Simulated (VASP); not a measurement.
# Si15GeC15 (a cell with a defect) (vacancy hop of C beside Ge) in VASP: notebook, part 2 of 2

VASP 6.6.1.

### Step 4. Single point, PBE

INCAR

```
SYSTEM = Si15GeC15
ALGO = Normal
EDIFF = 1E-6
ENCUT = 520
GGA = PE
GGA_COMPAT = .FALSE.
ISIF = 2
ISMEAR = -1
LASPH = .TRUE.
LCHARG = .FALSE.
LREAL = Auto
LWAVE = .FALSE.
NBANDS = 88
NELM = 120
PREC = Accurate
SIGMA = 0.01
```

KPOINTS

```
k-points
0
G
  1 1 1
  0 0 0
```

POSCAR

```
Si15GeC15
1.0
   -4.3797050000      4.3797050000     -4.3797050000
    4.3797050000      4.3797050000      4.3797050000
    4.3797050000     -4.3797050000     -4.3797050000
Si Ge C
15 1 15
Direct
    0.0041766512      0.0042908141      0.7314392179
   -0.0061981343      0.2338738568      0.4960179966
   -0.0000462360      0.4916711285      0.2484039450
    0.0003520785      0.7489229297      0.0172243336
    0.2331915049     -0.0059081605      0.4951959093
    0.2450799768      0.5082250974     -0.0063648122
    0.2540142544      0.7525817378      0.7533492553
    0.4917380280      0.0002523001      0.2483264284
    0.5080430075      0.2451714214     -0.0066324102
    0.5053542419      0.5055872485      0.7591437095
    0.5054146341      0.7570452804      0.5083109479
    0.7491777414      0.0003160030      0.0173700055
    0.7521651572      0.2540691668      0.7533314458
    0.7567837332      0.5056703591      0.5083608371
    0.7482071281      0.7483295108      0.2601736875
    0.2652878447      0.2652511984      0.2147858132
    0.0013028275      0.2524612959      0.7503633236
    0.0099606024      0.4932622174      0.5026204961
   -0.0130790772      0.7346849845      0.2536118300
    0.2522446146      0.0015550134      0.7499065576
    0.0211632975      0.0206397463      0.1111417321
    0.2571431181      0.5215533923      0.2511653182
    0.2421504416      0.7553257582     -0.0037770809
    0.4928859364      0.0101440622      0.5023189918
    0.5216043090      0.2574270413      0.2509948729
    0.4958841977      0.4960809004     -0.0006976497
    0.5032169975      0.7496066516      0.7519093181
    0.7350843265     -0.0125386299      0.2539721283
    0.7552629686      0.2419748590     -0.0037510517
    0.7492857396      0.5032746498      0.7518570315
    0.7516249382      0.7518652512      0.5100314976
```

Potentials or basis: VASP PAW PBE potentials, release 64 (Si, Ge_d, C).

Launch:

```bash
cat potpaw_PBE.64/Si/POTCAR potpaw_PBE.64/Ge_d/POTCAR potpaw_PBE.64/C/POTCAR > POTCAR
mpirun -np 1 vasp_gam > vasp.out
```

OUTCAR:

```text
SYSTEM = Si15GeC15
   EDIFF = 1E-6
   ENCUT = 520
   GGA = PE
   ISIF = 2
   ISMEAR = -1
   LASPH = .TRUE.
   LREAL = Auto
   NELM = 120
   PREC = Accurate

 ion  position               nearest neighbor table
   1  0.004  0.004  0.731-  20 1.85  17 1.85  31 1.85   2 2.88   5 2.88  15 2.92  16 3.00  14 3.09
                            11 3.10   7 3.11  13 3.11   9 3.12   6 3.12
   2  0.994  0.234  0.496-  17 1.87  28 1.89  18 1.91   1 2.88  12 2.97   5 2.97  15 3.01   6 3.09
                            13 3.09   8 3.11   3 3.13
   3  1.000  0.492  0.248-  19 1.87  22 1.88  29 1.89  18 1.90   4 3.03  12 3.05   9 3.05  13 3.07
                             6 3.10   5 3.11  14 3.12   7 3.13   2 3.13  11 3.13
   4  0.000  0.749  0.017-  19 1.87  21 1.87  23 1.88  30 1.93   5 2.96   6 3.01   3 3.03   8 3.05
                            15 3.07  10 3.07  13 3.07  12 3.11
   5  0.233  0.994  0.495-  20 1.87  19 1.89  24 1.91   1 2.88   4 2.96   2 2.97  15 3.00   9 3.09
                             7 3.10   3 3.11   8 3.13
   6  0.245  0.508  0.994-  23 1.88  17 1.88  22 1.89  26 1.92  16 2.88   7 3.00   4 3.01   8 3.05
                            13 3.05  10 3.07   2 3.09   3 3.10  15 3.12   1 3.12
   7  0.254  0.753  0.753-  23 1.87  27 1.90  20 1.90  18 1.91   6 3.00   9 3.05   8 3.07  12 3.07
                            11 3.07  14 3.08  10 3.09   5 3.10   1 3.11   3 3.13
   8  0.492  0.000  0.248-  28 1.87  25 1.88  23 1.89  24 1.90  12 3.03   4 3.05   6 3.05   7 3.07
                             9 3.10   2 3.11  11 3.12  13 3.13   5 3.13  14 3.13
   9  0.508  0.245  0.993-  29 1.88  20 1.88  25 1.89  26 1.92  16 2.88  13 3.00  12 3.02   3 3.05
                             7 3.05  10 3.07   5 3.09   8 3.10  15 3.12   1 3.12
  10  0.505  0.506  0.759-  26 1.87  30 1.88  27 1.88  12 3.07   9 3.07   6 3.07   4 3.07  13 3.09
                             7 3.09  15 3.10  14 3.11  11 3.11
  11  0.505  0.757  0.508-  27 1.87  31 1.88  22 1.88  24 1.97  15 3.04   7 3.07  13 3.08   1 3.10
                            10 3.11  14 3.11   8 3.12   3 3.13
  12  0.749  0.000  0.017-  28 1.87  21 1.88  29 1.88  27 1.93   2 2.97   9 3.02   8 3.03   3 3.05
                            15 3.06  10 3.07   7 3.07   4 3.11
  13  0.752  0.254  0.753-  29 1.87  30 1.90  17 1.90  24 1.91   9 3.00   6 3.05   3 3.07   4 3.07
                            14 3.08  11 3.08  10 3.09   2 3.09   1 3.11   8 3.13
  14  0.757  0.506  0.508-  30 1.87  31 1.88  25 1.88  18 1.97  15 3.04  13 3.08   7 3.08   1 3.09
                            10 3.11  11 3.11   3 3.12   8 3.13
  15  0.748  0.748  0.260-  19 1.86  28 1.86  31 1.88  26 1.94   1 2.92   5 3.00   2 3.01  14 3.04
                            11 3.04  12 3.06   4 3.07  10 3.10   6 3.12   9 3.12
  16  0.265  0.265  0.215-  21 1.80  25 1.90  22 1.90   6 2.88   9 2.88   1 3.00
  17  0.001  0.252  0.750-   1 1.85   2 1.87   6 1.88  13 1.90
  18  0.010  0.493  0.503-   3 1.90   7 1.91   2 1.91  14 1.97
  19  0.987  0.735  0.254-  15 1.86   4 1.87   3 1.87   5 1.89
  20  0.252  0.002  0.750-   1 1.85   5 1.87   9 1.88   7 1.90
  21  0.021  0.021  0.111-  16 1.80   4 1.87  12 1.88
  22  0.257  0.522  0.251-  11 1.88   3 1.88   6 1.89  16 1.90
  23  0.242  0.755  0.996-   7 1.87   6 1.88   4 1.88   8 1.89
  24  0.493  0.010  0.502-   8 1.90  13 1.91   5 1.91  11 1.97
  25  0.522  0.257  0.251-  14 1.88   8 1.88   9 1.89  16 1.90
  26  0.496  0.496  0.999-  10 1.87   6 1.92   9 1.92  15 1.94
  27  0.503  0.750  0.752-  11 1.87  10 1.88   7 1.90  12 1.93
  28  0.735  0.987  0.254-  15 1.86  12 1.87   8 1.87   2 1.89
  29  0.755  0.242  0.996-  13 1.87   9 1.88  12 1.88   3 1.89
  30  0.749  0.503  0.752-  14 1.87  10 1.88  13 1.90   4 1.93
  31  0.752  0.752  0.510-   1 1.85  14 1.88  11 1.88  15 1.88

  LATTYP: Found a body centered cubic cell.
 ALAT       =     8.7594100000

  Lattice vectors:

 A1 = (  -4.3797050000,   4.3797050000,  -4.3797050000)
 A2 = (   4.3797050000,   4.3797050000,   4.3797050000)
 A3 = (   4.3797050000,  -4.3797050000,  -4.3797050000)

Analysis of symmetry for initial positions (statically):
=====================================================================
 Subroutine PRICEL returns:
 Original cell was already a primitive cell.

 Routine SETGRP: Setting up the symmetry group for a
 body centered cubic supercell.

 Subroutine GETGRP returns: Found  1 space group operations
[... 145 lines left out ...]
   ISPIN  =      1    spin polarized calculation?
   LNONCOLLINEAR =      F non collinear calculations
   LSORBIT =      F    spin-orbit coupling
   LASPH  =      T    aspherical Exc in radial PAW
   ENCUT  =  520.0 eV  38.22 Ry    6.18 a.u.  14.10 14.10 14.10*2*pi/ulx,y,z
   NELM   =    120;   NELMIN=  2; NELMDL= -5     # of ELM steps
   EDIFF  = 0.1E-05   stopping-criterion for ELM
   LREAL  =      T    real-space projection
   EDIFFG = 0.1E-04   stopping-criterion for IOM
   NSW    =      0    number of steps for IOM
   IBRION =     -1    ionic relax: 0-MD 1-quasi-New 2-CG
   NFREE  =      0    steps in history (QN), initial steepest desc. (CG)
   ISIF   =      2    stress and relaxation
   ISYM   =      2    0-nonsym 1-usesym 2-fastsym
   POTIM  = 0.5000    time-step for ionic-motion
   TEBEG  =    0.0;   TEEND  =   0.0 temperature during run
   PSTRESS=    0.0 pullay stress
   NELECT =     134.0000    total number of electrons
   NUPDOWN=      -1.0000    fix difference up-down
   EMIN   =  10.00;   EMAX   =-10.00  energy-range for DOS
   EFERMI =   0.00;   METHOD = LEGACY
   ISMEAR =    -1;   SIGMA  =   0.01  broadening in eV -4-tet -1-fermi 0-gaus
   EFERMI_NEDOS =   21; number of points for ismear=-14 and -15
   IALGO  =     38    algorithm
   IMIX   =      4    mixing-type and parameters
     AMIX     =   0.40;   BMIX     =  1.00
     AMIX_MAG =   1.60;   BMIX_MAG =  1.00
  volume/ion in A,a.u.               =      10.84        73.15
  Fermi-wavevector in a.u.,A,eV,Ry     =   1.204976  2.277074 19.755198  1.451966
  Thomas-Fermi vector in A             =   2.340685
   LORBIT       =      0    0 simple, 1 ext, 2 COOP (PROOUT), +10 PAW based schemes
   GGA     = PE    functional components
   LHFCALC =     F    Hartree Fock is set to
   AEXX    =    0.0000 exact exchange contribution
   IVDW    =     0    specifies the selected vdW correction
   LEPSILON=     F    determine dielectric tensor
   LRPA    =     F    only Hartree local field effects (RPA)
 non-spin polarized calculation
  energy-cutoff  :      520.00
  volume of cell :      336.04
 maximum number of plane-waves:      4475
   NGX = 29   NGY = 29   NGZ = 29

 number of electron     134.0000000 magnetization

 Free energy of the ion-electron system (eV)
  ---------------------------------------------------
  ext. energy  EPLUGINS =         0.00000000
  ---------------------------------------------------
  free energy    TOTEN  =      -221.47042418 eV

  energy without entropy =     -221.47042287  energy(sigma->0) =     -221.47042352

 E-fermi :   9.1033     XC(G=0): -11.2692

 val. band max:        8.9736107789   @ k =   0.0000   0.0000   0.0000
 cond. band min:       9.2329190815   @ k =   0.0000   0.0000   0.0000
 fundamental gap:      0.2593083026
 Fermi energy:         9.1032650095

 k-point     1 :       0.0000    0.0000    0.0000
  band No.  band energies     occupation
      1     -16.4714      2.00000
      2     -16.3719      2.00000
      3     -16.3380      2.00000
      4     -16.2677      2.00000
      5     -16.2396      2.00000
      6      -7.5485      2.00000
[... 71 lines left out ...]
     78      13.0301      0.00000
     79      13.0832      0.00000
 [bands above 79 left out]

------------------------ aborting loop because EDIFF is reached ----------------------------------------

  FORCE on cell =-STRESS in cart. coord.  units (eV):
  Direction    XX          YY          ZZ          XY          YZ          ZX
  --------------------------------------------------------------------------------------
  -------------------------------------------------------------------------------------
  Total        3.1251186     10.1260497      2.9661778     -6.3437755      6.3081090     -3.5274401
  in kB       14.8998712     48.2787556     14.1420767    -30.2457126     30.0756624    -16.8180508
  external PRESSURE =      25.7735678 kB  Pullay stress =       0.0000000 kB

 VOLUME and BASIS-vectors are now :
 -----------------------------------------------------------------------------
  energy-cutoff  :      520.00
  volume of cell :      336.04
      direct lattice vectors                 reciprocal lattice vectors
    -4.379705000  4.379705000 -4.379705000     0.000000000  0.114162940 -0.114162940
     4.379705000  4.379705000  4.379705000     0.114162940  0.114162940  0.000000000
     4.379705000 -4.379705000 -4.379705000     0.114162940  0.000000000 -0.114162940

 POSITION                                       TOTAL-FORCE (eV/Angst)
 -----------------------------------------------------------------------------------
      3.20399     -3.16640     -3.20299        -0.412368      0.040272      0.413731
     -1.15585      3.20445     -5.50067         0.314003     -0.182773     -0.428012
     -1.13819      5.44494     -3.31406         0.044302      0.067901      0.111298
      3.35396      3.20617      3.20308        -0.179555     -0.023026     -0.139191
      5.50133      3.20633      1.16371         0.437256     -0.191757     -0.352524
      5.50433     -1.05258     -3.19933         0.113673     -0.022467     -0.028000
[... 23 lines left out ...]
      2.21546      2.19293     -4.37037        -0.097384      0.050640     -0.012216
      2.23484      4.35106     -2.23274        -0.085698     -0.031764      0.083768
 -----------------------------------------------------------------------------------
    total drift:                               -0.020190     -0.040186      0.024871

  FREE ENERGIE OF THE ION-ELECTRON SYSTEM (eV)
  ---------------------------------------------------
  free  energy   TOTEN  =      -221.4704241758 eV

  energy  without entropy=     -221.4704228687  energy(sigma->0) =     -221.47042352
```

Run time: 2.1 min. Hardware: 1 thread of Intel Xeon 8259CL, shared host; peak memory 0.4 GiB.

What came out:

```
Free energy            : -221.4704 eV
Pressure               : 2.6 GPa
Largest force          : 3.016 eV/Å
Band gap on the k mesh : 0.26 eV
```

Forces on the atoms (eV/Å):
```
Si  -0.412  0.040  0.414
Si   0.314 -0.183 -0.428
Si   0.044  0.068  0.111
Si  -0.180 -0.023 -0.139
Si   0.437 -0.192 -0.353
Si   0.114 -0.022 -0.028
Si   0.088 -0.032 -0.198
Si  -0.116  0.067 -0.045
Si   0.027 -0.023 -0.124
Si  -0.108  0.040  0.108
Si  -0.037 -0.022 -0.091
Si   0.140 -0.011  0.168
Si   0.193 -0.033 -0.095
Si   0.086 -0.019  0.035
Si   0.101  0.179 -0.090
Ge   0.692 -0.258 -0.681
C    0.270 -0.147 -0.229
C   -0.032  0.012 -0.019
C    0.175  0.238 -0.051
C    0.230 -0.154 -0.281
C   -2.091  0.359  2.144
C   -0.020 -0.104 -0.124
C   -0.100 -0.034 -0.201
C    0.016  0.013  0.028
C    0.125 -0.109  0.014
C   -0.036  0.093  0.035
C    0.007  0.047  0.094
C    0.052  0.219 -0.163
C    0.204 -0.027  0.117
C   -0.097  0.051 -0.012
C   -0.086 -0.032  0.084
```

Caveat: the k points lie up to 1.01 Å⁻¹ apart.

### Step 5. Single point, PBE

INCAR

```
SYSTEM = Si15GeC15
PREC = Accurate
ENCUT = 520
EDIFF = 1E-6
ISMEAR = -1
SIGMA = 0.01
LREAL = Auto
LASPH = .True.
NELM = 120
ALGO = Normal
ISIF = 2
LWAVE = .False.
LCHARG = .True.
GGA = PE
LELF = .True.
LVHAR = .True.
NELECT = 132.0
NBANDS = 88
GGA_COMPAT = .False.
```

KPOINTS

```
Automatic mesh
0
Gamma
  1 1 1
  0 0 0
```

POSCAR

```
Si15GeC15
1.0
   -4.3797050000      4.3797050000     -4.3797050000
    4.3797050000      4.3797050000      4.3797050000
    4.3797050000     -4.3797050000     -4.3797050000
Si Ge C
15 1 15
Direct
    0.0033808213      0.0030385608      0.7433820314
   -0.0108159111      0.2366751870      0.4844604831
    0.0012169769      0.4925242682      0.2517553123
   -0.0056349686      0.7408945351      0.0059380712
    0.2370013505     -0.0111308867      0.4844566015
    0.2500586227      0.5068130159     -0.0051616490
    0.2507574140      0.7528858679      0.7513849677
    0.4928621905      0.0007898934      0.2517351054
    0.5072188652      0.2496799442     -0.0051385881
    0.5011813581      0.5008541671      0.7522629949
    0.5081929034      0.7630826734      0.5091895459
    0.7414830451     -0.0059559948      0.0060028016
    0.7532358915      0.2503450575      0.7513735514
    0.7634354369      0.5078303219      0.5091623751
    0.7441552570      0.7437889082      0.2517344205
    0.2782460234      0.2778643767      0.2456515907
    0.0044042921      0.2520950612      0.7493010374
    0.0088763969      0.4980529511      0.5061283808
   -0.0130140044      0.7333840978      0.2487942681
    0.2524687165      0.0040584925      0.7493229567
    0.1670472098      0.1667774428      0.3894551117
    0.2577004616      0.5232846733      0.2495662379
    0.2423738585      0.7595930548     -0.0005595126
    0.4983445232      0.0085121030      0.5061152521
    0.5236072978      0.2572696106      0.2495557349
    0.4957638699      0.4953689803     -0.0045042988
    0.5024132904      0.7474259111      0.7511140591
    0.7337082064     -0.0134085515      0.2488434723
    0.7600026714      0.2420539740     -0.0005168156
    0.7477463665      0.5020233098      0.7510819793
    0.7529967201      0.7526405317      0.5081983832
```

Potentials or basis: VASP PAW PBE potentials, release 64 (Si, Ge_d, C).

Launch:

```bash
cat potpaw_PBE.64/Si/POTCAR potpaw_PBE.64/Ge_d/POTCAR potpaw_PBE.64/C/POTCAR > POTCAR
mpirun -np 1 vasp_gam > vasp.out
```

OUTCAR:

```text
SYSTEM = Si15GeC15
   PREC = Accurate
   ENCUT = 520
   EDIFF = 1E-6
   ISMEAR = -1
   LREAL = Auto
   LASPH = .True.
   NELM = 120
   ISIF = 2
   GGA = PE
   NELECT = 132.0

 ion  position               nearest neighbor table
   1  0.003  0.003  0.743-  31 1.86  17 1.87  20 1.87  15 3.05   5 3.05   2 3.05  11 3.07  14 3.07
                            13 3.08   7 3.08   6 3.12   9 3.12
   2  0.989  0.237  0.484-  21 1.87  28 1.88  18 1.88  17 1.93  12 2.96   3 3.03   1 3.05  15 3.05
                             5 3.07   8 3.08  14 3.08  13 3.12
   3  0.001  0.493  0.252-  19 1.87  29 1.88  22 1.89  18 1.90   2 3.03   9 3.06   4 3.06  14 3.07
[... 354 lines left out ...]
  in kB      -93.9486001    -54.6919396    -94.0274937      8.3589692     -8.3560361      7.0614344
  external PRESSURE =     -80.8893445 kB  Pullay stress =       0.0000000 kB

 VOLUME and BASIS-vectors are now :
 -----------------------------------------------------------------------------
  energy-cutoff  :      520.00
  volume of cell :      336.04
      direct lattice vectors                 reciprocal lattice vectors
    -4.379705000  4.379705000 -4.379705000     0.000000000  0.114162940 -0.114162940
     4.379705000  4.379705000  4.379705000     0.114162940  0.114162940  0.000000000
     4.379705000 -4.379705000 -4.379705000     0.114162940  0.000000000 -0.114162940

 POSITION                                       TOTAL-FORCE (eV/Angst)
 -----------------------------------------------------------------------------------
      3.25429     -3.22768     -3.25729        -0.023185      0.167038      0.020113
     -1.17397      3.24711     -5.41756         0.079482     -0.011443      0.113251
      3.25440      1.05983      1.04917         0.021180      0.110514      0.144439
     -1.08412      7.57392     -1.13613        -0.575947     -0.251982      0.163104
      5.41474      3.24717      1.17118        -0.111103     -0.010394     -0.079490
      5.48161     -1.04222     -3.23259        -0.031541     -0.078593      0.005963
[... 23 lines left out ...]
      2.21332      2.18410     -4.36571        -0.192175     -0.107199      0.096663
      2.22420      4.36849     -2.22732        -0.020772      0.038722      0.023495
 -----------------------------------------------------------------------------------
    total drift:                               -0.003770     -0.034784      0.006159

  FREE ENERGIE OF THE ION-ELECTRON SYSTEM (eV)
  ---------------------------------------------------
  free  energy   TOTEN  =      -239.9427252730 eV

  energy  without entropy=     -239.9427252730  energy(sigma->0) =     -239.94272527
```

OSZICAR:

```text
N       E                     dE             d eps       ncg     rms          rms(c)
DAV:   1     0.111714764280E+04    0.11171E+04   -0.65944E+04   248   0.198E+03
DAV:   2    -0.593276081906E+02   -0.11765E+04   -0.10644E+04   256   0.662E+02
DAV:   3    -0.257027161910E+03   -0.19770E+03   -0.19369E+03   216   0.151E+02
DAV:   4    -0.268319135139E+03   -0.11292E+02   -0.11247E+02   216   0.397E+01
DAV:   5    -0.268682155813E+03   -0.36302E+00   -0.36230E+00   224   0.702E+00    0.338E+01
DAV:   6    -0.240456702978E+03    0.28225E+02   -0.93261E+01   224   0.265E+01    0.147E+01
DAV:   7    -0.240058307779E+03    0.39840E+00   -0.91814E+00   232   0.865E+00    0.691E+00
DAV:   8    -0.239948345469E+03    0.10996E+00   -0.62796E-01   232   0.325E+00    0.244E+00
DAV:   9    -0.239941211726E+03    0.71337E-02   -0.92439E-02   208   0.111E+00    0.420E-01
DAV:  10    -0.239941800139E+03   -0.58841E-03   -0.11713E-02   240   0.424E-01    0.261E-01
DAV:  11    -0.239942599128E+03   -0.79899E-03   -0.18334E-03   200   0.157E-01    0.994E-02
DAV:  12    -0.239942714665E+03   -0.11554E-03   -0.25462E-04   224   0.576E-02    0.339E-02
DAV:  13    -0.239942724810E+03   -0.10145E-04   -0.66239E-05   232   0.319E-02    0.104E-02
DAV:  14    -0.239942725273E+03   -0.46288E-06   -0.63999E-06   216   0.989E-03
   1 F= -.23994273E+03 E0= -.23994273E+03  d E =-.382847E-11
```

Wall time 2.4 min (1 thread of Intel Xeon 8259CL, shared host); peak memory 0.4 GiB.

What came out:

| Item | Value |
| --- | --- |
| Free energy | -239.9427 eV |
| Largest force | 3.961 eV/Å |

Forces in eV/Å, atoms in the order of the input:
```
Si  -0.023  0.167  0.020
Si   0.079 -0.011  0.113
Si   0.021  0.111  0.144
Si  -0.576 -0.252  0.163
Si  -0.111 -0.010 -0.079
Si  -0.032 -0.079  0.006
Si  -0.015 -0.022  0.115
Si  -0.142  0.110 -0.018
Si  -0.006 -0.081  0.035
Si  -0.265 -0.102  0.262
Si  -0.137 -0.079  0.027
Si  -0.158 -0.258  0.581
Si  -0.110 -0.021  0.020
Si  -0.025 -0.082  0.136
Si  -0.057  0.087  0.054
Ge  -0.156 -0.476  0.161
C    0.062  0.063  0.137
C    0.078  0.000  0.250
C   -0.001  0.282  0.215
C   -0.139  0.061 -0.061
C    2.751  0.717 -2.758
C   -0.159 -0.166  0.041
C   -0.010  0.042 -0.039
C   -0.251  0.000 -0.082
C   -0.045 -0.162  0.158
C   -0.083  0.006  0.084
C   -0.096 -0.106  0.187
C   -0.219  0.290  0.003
C    0.038  0.039  0.007
C   -0.192 -0.107  0.097
C   -0.021  0.039  0.023
```

Levels at points of the mesh, in eV from the Fermi level:
| k point | band 63 | band 64 | band 65 | band 66 | band 67 | band 68 | band 69 | band 70 |
| --- | --- | --- | --- | --- | --- | --- | --- | --- |
| (0.00, 0.00, 0.00) | -0.74 | -0.63 | -0.63 | -0.26 | 1.25 | 1.57 | 1.63 | 1.80 |

Caveat: the k points lie up to 1.01 Å⁻¹ apart; the cell carries a net charge on a neutralising background, which shifts energy and pressure; the cell is charged against a uniform background, so pressure and absolute levels hang on convention.
